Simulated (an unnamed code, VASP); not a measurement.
# Two plane-wave programs on TiAl

The input INCAR:

```
SYSTEM = TiAl
PREC = Accurate ; ENCUT = 520
EDIFF = 1E-7 ; ISMEAR = 0
SIGMA = 0.15 ; LREAL = .FALSE.
LASPH = .TRUE. ; NELM = 60
ALGO = Fast ; ISIF = 2
LWAVE = .FALSE. ; LCHARG = .FALSE.
GGA = PE ; NBANDS = 14
```

KPOINTS

```
Automatic mesh
0
G
  18 18 10
  0 0 0
```

Contents of POSCAR:

```
TiAl
1.0
    2.8090839194      0.0000000000      0.0000000000
   -1.4045419597      2.4327380356      0.0000000000
    0.0000000000      0.0000000000      4.5323683938
Ti Al
1 1
Direct
    0.0000000000      0.0000000000      0.0075179876
    0.3333333333      0.6666666667      0.4866626023
```

Input for the unnamed code:

```yaml
crystal:
  lattice:
    - [2.8090839194, 0.0, 0.0]
    - [-1.4045419597, 2.4327380356, 0.0]
    - [0.0, 0.0, 4.5323683938]
  atoms:
    - { symbol: Ti, position: [0.0, 0.0, 0.0075179876] }
    - { symbol: Al, position: [0.3333333333, 0.6666666667, 0.4866626023] }
basis:
  ecutwfc: 520.0
kpoints:
  mp_grid: { grid: [18, 18, 10] }
hamiltonian:
  xc: pbe
scf:
  occupations: { method: gaussian, width: 0.15 }
output:
  forces: true
  stress: true
  eigenvalues: true
```

Change from the starting cell: mode 6 frozen in at -0.062 Å, equal normal strain along x, y and z -0.0250.

Alike in both runs: task single point; functional PBE; k mesh 18 × 18 × 10; occupations gaussian, width 0.15 eV; no spin polarisation.

```csv
,VASP,unnamed code
version,VASP 6.6.1,unnamed code
potentials or method,"VASP PAW PBE potentials, release 64 (Ti_sv, Al)","scalar-relativistic, plane waves, PAW"
plane-wave cutoff (eV),520,520
valence electrons in the cell,15,15
```

```tsv
	VASP	unnamed code	unnamed code less VASP
gap on the k mesh at the Fermi level (eV)	none	none	-
pressure (GPa)	9.8	9.9	+0.13
traceless stress, the component that is largest in VASP (GPa)	1.47	1.42	-0.045
rms of the force components (eV/Å)	0.503	0.503	-0.0003
```

Atom by atom the forces differ by 0.000 eV/Å (rms over components). A gap of «none» marks a metal or a gap that the smearing closes. The functional is the same, so the differences come from potentials, cutoffs and numerics.

Time and hardware:

|  | unnamed code | VASP |
| --- | --- | --- |
| wall time | 14 s | not given |
| run on | 1 thread | 1 core |
| processor | Arm Neoverse V1 | AMD EPYC 9R45 (Zen 5) |
| launch command | `dft run input.yaml --threads 1 --pin off --max-ram 2048MiB --backend cpu --events-out ev --progress --plain --runs-dir out` | `mpirun -np 1 vasp_std > vasp.out` |

Each time is that of a single run on a shared host, so it is rough. A run may also have computed things that aren't shown. The unnamed code was a development build.
